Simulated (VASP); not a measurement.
K: single point with PBEsol

K:

```
K
1.0
     3.70449    0.00000    0.00000
    -1.85224    3.20818    0.00000
     0.00000    0.00000    6.00127
K
2
Direct
  0.33333 0.66667 0.25000
  0.66667 0.33333 0.75000
```

This isn't the form of K at room conditions, which is bcc.

```yaml
Program: VASP 6.6.1
Task: single point
Functional: PBEsol
Potentials_or_basis: VASP PAW PBE potentials, release 64 (K_sv)
Cutoff: 500 eV
k_mesh: 10 × 10 × 5
Occupations: fermi-dirac, width 0.05 eV
Spin: no spin polarisation
Dipole_correction: no
Further_INCAR_settings: ALGO = Normal; EDIFF = 1e-06; NBANDS = 16
```

```json
{"Pressure": "9.0 GPa", "Band gap on the k mesh": "zero (bands 9 and 10 overlap by 2.31 eV)"}
```

Levels at points of the mesh, in eV from the Fermi level:
```
           k point  band 5  band 6  band 7  band 8  band 9  band 10  band 11  band 12  band 13  band 14
(0.00, 0.00, 0.00)  -15.39  -15.31  -15.31  -15.30   -3.30     0.01     1.35     4.37     4.37     4.52
(0.50, 0.00, 0.00)  -15.67  -15.53  -15.46  -15.38    0.10     0.41     1.01     1.59     3.10     3.87
```

Wall time 28 s on 1 thread of Intel Xeon 8481C, on a shared host, peak memory 0.19 GiB.

Caveat: the cell stands under pressure; the PAW data sets were made with another functional, which shifts forces and pressure a little.
